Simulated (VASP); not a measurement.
Wanted: the native input for a VASP 6.6.1 run.

- Task: single point
- Functional: PBE
- Potentials or basis: VASP PAW PBE potentials, release 64 (Sc_sv, W_sv)
- Cutoff: 520 eV
- k mesh: 6 × 6 × 4
- Occupations: gaussian, width 0.1 eV
- Spin: no spin polarisation
- Dipole correction: no
- Further INCAR settings: ALGO = Fast; EDIFF = 1e-07; NBANDS = 45

The structure of Sc2W lies in POSCAR:

```
Sc2W
1.0
    4.9400422000      0.0000000000      0.0000000000
   -2.4700211000      4.2782020500      0.0000000000
    0.0000000000      0.0000000000      6.0564917400
Sc W
4 2
Direct
    0.0000000000      0.0000000000      0.7500000000
    0.0000000000      0.0000000000      0.2500000000
    0.3333333300      0.6666666700      0.0000000000
    0.6666666700      0.3333333300      0.0000000000
    0.3333333300      0.6666666700      0.5000000000
    0.6666666700      0.3333333300      0.5000000000
```

The input as run:

INCAR

```
SYSTEM = Sc2W
PREC = Accurate
ENCUT = 520
EDIFF = 1E-7
ISMEAR = 0
SIGMA = 0.1
LREAL = .False.
LASPH = .True.
NELM = 60
ALGO = Fast
ISIF = 2
LWAVE = .False.
LCHARG = .False.
GGA = PE
NBANDS = 45
```

KPOINTS

```
Automatic mesh
0
Gamma
  6 6 4
  0 0 0
```

Potentials or basis: VASP PAW PBE potentials, release 64 (Sc_sv, W_sv).

Run with:

```bash
$ cat potpaw_PBE.64/Sc_sv/POTCAR potpaw_PBE.64/W_sv/POTCAR > POTCAR
$ mpirun -np 1 vasp_std > vasp.out
```

Results of the run:

```yaml
Pressure: -6.0 GPa
Largest_force: 1.071 eV/Å
Band_gap_on_the_k_mesh: zero (bands 36 and 37 overlap by 0.53 eV)
```

Caveat: the stress differs along the axes, from -8 to -3 GPa; spin-orbit coupling is left out, which moves the levels of the heavy elements; forces of over 1 eV/Å act on the atoms, so gaps and moduli don't describe the material at rest.

Run time: 8.7 min on 1 thread of AMD EPYC 9755 128-Core Processor (shared host), peak memory 0.28 GiB.
